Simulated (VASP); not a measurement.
# Ta (Im-3m) in VASP: a series of runs

Aim: see how the results for Ta move with the level of theory and the settings. Levels: PBE, PBEsol, r2SCAN+D3(BJ). Tasks: single point.

Everything below comes from runs of VASP 6.6.1. Logs are shortened: lines on timing, memory, paths and dates and some standing lists are left out, and cuts for length are marked.

## Step 1: The cell of the first run

Symmetry: Im-3m, No. 229, cubic system. Conventional cell: a = 3.321 Å, b = 3.321 Å, c = 3.321 Å, α = 90.00°, β = 90.00°, γ = 90.00°. Within 3.8 Å of Ta (site symmetry m-3m) lie 14 Ta at 2.88 to 3.32 Å.

## Step 2: Single point, PBE

The input, INCAR:

```
SYSTEM = Ta
PREC     = Accurate       ! precision mode
ENCUT    = 520            ! plane-wave cutoff, eV
EDIFF    = 1E-6           ! SCF threshold, eV
ISMEAR   = -1             ! smearing method
SIGMA    = 0.08           ! smearing width, eV
LREAL    = .FALSE.        ! projectors in reciprocal space
LASPH    = .TRUE.         ! aspherical terms in the spheres
NELM     = 60             ! most SCF steps
ALGO     = Normal         ! electronic algorithm
ISIF     = 2              ! what is computed and relaxed
LWAVE    = .FALSE.        ! write WAVECAR
LCHARG   = .TRUE.         ! write CHGCAR
GGA      = PE             ! functional
LELF     = .TRUE.         ! ELF
LVHAR    = .TRUE.       
NBANDS   = 12             ! bands
```

The input, KPOINTS:

```
Automatic mesh
0
G
  16 16 16
  0 0 0
```

The input, POSCAR:

```
Ta
1.0
   -1.6604479037      1.6604479037      1.6604479037
    1.6604479037     -1.6604479037      1.6604479037
    1.6604479037      1.6604479037     -1.6604479037
Ta
1
Direct
    0.0000000000      0.0000000000      0.0000000000
```

Potentials or basis: VASP PAW PBE potentials, release 64 (Ta_pv).

Started as:

```sh
$ cat potpaw_PBE.64/Ta_pv/POTCAR > POTCAR
$ mpirun -np 1 vasp_std > vasp.out
```

OUTCAR:

```text
SYSTEM = Ta
   PREC = Accurate
   ENCUT = 520
   EDIFF = 1E-6
   ISMEAR = -1
   LREAL = .FALSE.
   LASPH = .TRUE.
   NELM = 60
   ISIF = 2
   GGA = PE

 ion  position               nearest neighbor table
   1  0.000  0.000  0.000-

  LATTYP: Found a body centered cubic cell.
 ALAT       =     3.3208958074

  Lattice vectors:

 A1 = (  -1.6604479037,   1.6604479037,   1.6604479037)
 A2 = (   1.6604479037,  -1.6604479037,   1.6604479037)
 A3 = (   1.6604479037,   1.6604479037,  -1.6604479037)

Analysis of symmetry for initial positions (statically):
=====================================================================
 Subroutine PRICEL returns:
 Original cell was already a primitive cell.

 Routine SETGRP: Setting up the symmetry group for a
 body centered cubic supercell.

 Subroutine GETGRP returns: Found 48 space group operations
 (whereof 48 operations were pure point group operations)
 out of a pool of 48 trial point group operations.

The static configuration has the point symmetry O_h .

Analysis of symmetry for dynamics (positions and initial velocities):
=====================================================================
 Subroutine PRICEL returns:
 Original cell was already a primitive cell.

 Routine SETGRP: Setting up the symmetry group for a
 body centered cubic supercell.

 Subroutine GETGRP returns: Found 48 space group operations
 (whereof 48 operations were pure point group operations)
 out of a pool of 48 trial point group operations.

The dynamic configuration has the point symmetry O_h .

 Subroutine INISYM returns: Found 48 space group operations
 (whereof 48 operations are pure point group operations),
 and found     1 'primitive' translations

----------------------------------------------------------------------------------------

                                     Primitive cell

  volume of cell :      18.3120

  direct lattice vectors                    reciprocal lattice vectors
    -1.660447904  1.660447904  1.660447904     0.000000000  0.301123570  0.301123570
     1.660447904 -1.660447904  1.660447904     0.301123570  0.000000000  0.301123570
     1.660447904  1.660447904 -1.660447904     0.301123570  0.301123570  0.000000000

  length of vectors
     2.875980133  2.875980133  2.875980133     0.425853036  0.425853036  0.425853036

  position of ions in fractional coordinates (direct lattice)
     0.000000000  0.000000000  0.000000000

  ion indices of the primitive-cell ions
   primitive index   ion index
                 1           1

----------------------------------------------------------------------------------------

 KPOINTS: Automatic mesh

Automatic generation of k-mesh.
 Grid dimensions read from file:
 generate k-points for:   16   16   16

 Generating k-lattice:

  Cartesian coordinates                     Fractional coordinates (reciprocal lattice)
     0.000000000  0.018820223  0.018820223     0.062500000  0.000000000  0.000000000
     0.018820223  0.000000000  0.018820223     0.000000000  0.062500000  0.000000000
     0.018820223  0.018820223  0.000000000     0.000000000  0.000000000  0.062500000

  Length of vectors
     0.026615815  0.026615815  0.026615815

  Shift w.r.t. Gamma in fractional coordinates (k-lattice)
     0.000000000  0.000000000  0.000000000

 Subroutine IBZKPT returns following result:
 ===========================================

 Found    145 irreducible k-points:

 Following reciprocal coordinates:
            Coordinates               Weight
  0.000000  0.000000  0.000000      1.000000
  0.062500  0.000000  0.000000     12.000000
  0.125000  0.000000  0.000000     12.000000
  0.187500  0.000000  0.000000     12.000000
  0.250000  0.000000  0.000000     12.000000
  0.312500  0.000000  0.000000     12.000000
[... 16 lines left out ...]
  0.187500  0.187500  0.000000     24.000000
  0.250000  0.187500  0.000000     48.000000
 [... further k-points ...]
   k-points           NKPTS =    145   k-points in BZ     NKDIM =    145   number of bands    NBANDS=     12
   number of dos      NEDOS =    301   number of ions     NIONS =      1
   total plane-waves  NPLWV =  13824
   dimension x,y,z NGX =    24 NGY =   24 NGZ =   24
   dimension x,y,z NGXF=    48 NGYF=   48 NGZF=   48
   ions per type =               1
   NGX,Y,Z   is equivalent  to a cutoff of  13.87, 13.87, 13.87 a.u.
   NGXF,Y,Z  is equivalent  to a cutoff of  27.75, 27.75, 27.75 a.u.
 SYSTEM =  Ta
   PREC   = accura    normal or accurate (medium, high low for compatibility)
   ISTART =      0    job   : 0-new  1-cont  2-samecut
   ICHARG =      2    charge: 1-file 2-atom 10-const
   ISPIN  =      1    spin polarized calculation?
   LNONCOLLINEAR =      F non collinear calculations
   LSORBIT =      F    spin-orbit coupling
   LASPH  =      T    aspherical Exc in radial PAW
   ENCUT  =  520.0 eV  38.22 Ry    6.18 a.u.   5.35  5.35  5.35*2*pi/ulx,y,z
   NELM   =     60;   NELMIN=  2; NELMDL= -5     # of ELM steps
   EDIFF  = 0.1E-05   stopping-criterion for ELM
   LREAL  =      F    real-space projection
[... 7 lines left out ...]
   TEBEG  =    0.0;   TEEND  =   0.0 temperature during run
   PSTRESS=    0.0 pullay stress
   NELECT =      11.0000    total number of electrons
   NUPDOWN=      -1.0000    fix difference up-down
   EMIN   =  10.00;   EMAX   =-10.00  energy-range for DOS
   EFERMI =   0.00;   METHOD = LEGACY
   ISMEAR =    -1;   SIGMA  =   0.08  broadening in eV -4-tet -1-fermi 0-gaus
   EFERMI_NEDOS =   21; number of points for ismear=-14 and -15
   IALGO  =     38    algorithm
   IMIX   =      4    mixing-type and parameters
     AMIX     =   0.40;   BMIX     =  1.00
     AMIX_MAG =   1.60;   BMIX_MAG =  1.00
  volume/ion in A,a.u.               =      18.31       123.58
  Fermi-wavevector in a.u.,A,eV,Ry     =   1.381318  2.610313 25.960469  1.908041
  Thomas-Fermi vector in A             =   2.506114
   LORBIT       =      0    0 simple, 1 ext, 2 COOP (PROOUT), +10 PAW based schemes
   GGA     = PE    functional components
   LHFCALC =     F    Hartree Fock is set to
   AEXX    =    0.0000 exact exchange contribution
   IVDW    =     0    specifies the selected vdW correction
   LEPSILON=     F    determine dielectric tensor
   LRPA    =     F    only Hartree local field effects (RPA)
 non-spin polarized calculation
  energy-cutoff  :      520.00
  volume of cell :       18.31
 maximum number of plane-waves:       531
 NGX is ok and might be reduce to    24
   NGX = 11   NGY = 11   NGZ = 11

 number of electron      11.0000000 magnetization

 Free energy of the ion-electron system (eV)
  ---------------------------------------------------
  ext. energy  EPLUGINS =         0.00000000
  ---------------------------------------------------
  free energy    TOTEN  =       -11.82524113 eV

  energy without entropy =      -11.79462029  energy(sigma->0) =      -11.80993071

 E-fermi :   5.3491     XC(G=0): -12.5344

 val. band max:        5.3388469010   @ k =  -0.1875   0.2500   0.1250
 cond. band min:       5.3513110479   @ k =  -0.3125   0.4375   0.1250
 fundamental gap:      0.0124641469
 Fermi energy:         5.3490812139

 k-point     1 :       0.0000    0.0000    0.0000
  band No.  band energies     occupation
      1     -27.7880      2.00000
      2     -27.7880      2.00000
      3     -27.7880      2.00000
      4      -2.4993      2.00000
      5       6.0852      0.00020
      6       6.0852      0.00020
      7       6.0852      0.00020
      8       9.3003      0.00000
      9       9.3003      0.00000
     10      19.9879      0.00000
     11      20.2863      0.00000
     12      20.2863      0.00000

 k-point     2 :       0.0625    0.0000    0.0000
  band No.  band energies     occupation
      1     -27.8339      2.00000
      2     -27.8022      2.00000
      3     -27.7883      2.00000
      4      -2.3280      2.00000
      5       5.9741      0.00081
      6       6.0530      0.00030
      7       6.2527      0.00002
      8       9.1210      0.00000
      9       9.3008      0.00000
     10      19.9885      0.00000
     11      20.4397      0.00000
     12      20.5871      0.00000

 k-point     3 :       0.1250    0.0000    0.0000
  band No.  band energies     occupation
      1     -27.9629      2.00000
      2     -27.8424      2.00000
      3     -27.7889      2.00000
      4      -1.8361      2.00000
      5       5.6741      0.03383
      6       5.9097      0.00181
      7       6.7485      0.00000
      8       8.7803      0.00000
      9       9.3138      0.00000
     10      19.9874      0.00000
     11      20.7983      0.00000
     12      21.4528      0.00000

 k-point     4 :       0.1875    0.0000    0.0000
  band No.  band energies     occupation
      1     -28.1511      2.00000
      2     -27.9019      2.00000
      3     -27.7899      2.00000
      4      -1.0939      2.00000
      5       5.2639      1.48742
      6       5.6024      0.08087
      7       7.5528      0.00000
      8       8.6156      0.00000
      9       9.3662      0.00000
     10      19.9864      0.00000
     11      20.9690      0.00000
     12      22.6041      0.00000

 k-point     5 :       0.2500    0.0000    0.0000
  band No.  band energies     occupation
      1     -28.3665      2.00000
      2     -27.9713      2.00000
      3     -27.7911      2.00000
      4      -0.2388      2.00000
      5       4.8273      1.99706
      6       5.2743      1.43585
      7       8.6287      0.00000
      8       8.7234      0.00000
      9       9.4825      0.00000
     10      19.9832      0.00000
     11      20.4107      0.00000
     12      21.8670      0.00000
[... 228 lines left out ...]
      1     -28.8138      2.00000
      2     -28.1863      2.00000
      3     -27.8531      2.00000
      4       1.5248      2.00000
      5       3.9948      2.00000
      6       5.7852      0.00854
      7       9.0214      0.00000
      8      10.2993      0.00000
      9      13.1284      0.00000
     10      16.5784      0.00000
     11      18.4707      0.00000
     12      19.9950      0.00000

 k-point    22 :       0.4375    0.1250    0.0000
  band No.  band energies     occupation
      1     -28.8450      2.00000
      2     -28.2038      2.00000
      3     -27.8538      2.00000
      4       1.5369      2.00000
      5       3.9425      2.00000
      6       6.1060      0.00016
      7       8.9903      0.00000
      8      10.4450      0.00000
      9      13.6357      0.00000
     10      16.0462      0.00000
     11      18.1729      0.00000
     12      19.9943      0.00000

 k-point    23 :       0.1875    0.1875    0.0000
  band No.  band energies     occupation
      1     -28.5523      2.00000
      2     -28.0570      2.00000
      3     -27.8692      2.00000
      4       1.0030      2.00000
      5       4.3945      1.99999
      6       4.7424      1.99898
      7       8.4093      0.00000
      8      10.0417      0.00000
      9      10.5533      0.00000
     10      19.3316      0.00000
     11      20.0014      0.00000
     12      21.7664      0.00000

 k-point    24 :       0.2500    0.1875    0.0000
  band No.  band energies     occupation
      1     -28.6624      2.00000
      2     -28.1501      2.00000
      3     -27.8838      2.00000
      4       1.6832      2.00000
      5       4.1308      2.00000
      6       4.7576      1.99877
      7       8.6565      0.00000
      8      10.1155      0.00000
      9      11.9623      0.00000
     10      17.9537      0.00000
     11      19.9930      0.00000
     12      20.7236      0.00000

 [... further k-points ...]

------------------------ aborting loop because EDIFF is reached ----------------------------------------

  FORCE on cell =-STRESS in cart. coord.  units (eV):
  Direction    XX          YY          ZZ          XY          YZ          ZX
  --------------------------------------------------------------------------------------
  -------------------------------------------------------------------------------------
  Total        0.0134359      0.0134359      0.0134359      0.0000000      0.0000000     -0.0000000
  in kB        1.1755543      1.1755543      1.1755543      0.0000000      0.0000000     -0.0000000
  external PRESSURE =       1.1755543 kB  Pullay stress =       0.0000000 kB

 VOLUME and BASIS-vectors are now :
 -----------------------------------------------------------------------------
  energy-cutoff  :      520.00
  volume of cell :       18.31
      direct lattice vectors                 reciprocal lattice vectors
    -1.660447904  1.660447904  1.660447904     0.000000000  0.301123570  0.301123570
     1.660447904 -1.660447904  1.660447904     0.301123570  0.000000000  0.301123570
     1.660447904  1.660447904 -1.660447904     0.301123570  0.301123570  0.000000000

 POSITION                                       TOTAL-FORCE (eV/Angst)
 -----------------------------------------------------------------------------------
      0.00000      0.00000      0.00000        -0.000000     -0.000000      0.000000
 -----------------------------------------------------------------------------------
    total drift:                                0.000000      0.000000     -0.000000

  FREE ENERGIE OF THE ION-ELECTRON SYSTEM (eV)
  ---------------------------------------------------
  free  energy   TOTEN  =       -11.8252411345 eV

  energy  without entropy=      -11.7946202885  energy(sigma->0) =      -11.80993071
```

Wall time 17 s (1 thread of Intel Xeon Platinum 8488C (Sapphire Rapids), shared host); peak memory 0.16 GiB.

What came out:

```
Free energy            : -11.8252 eV
Pressure               : 0.1 GPa
Band gap on the k mesh : zero (an odd number of electrons rules out a gap without spin polarisation)
```

Caveat: spin-orbit coupling is left out, which moves the levels of the heavy elements.

[end of part 1 of 2]
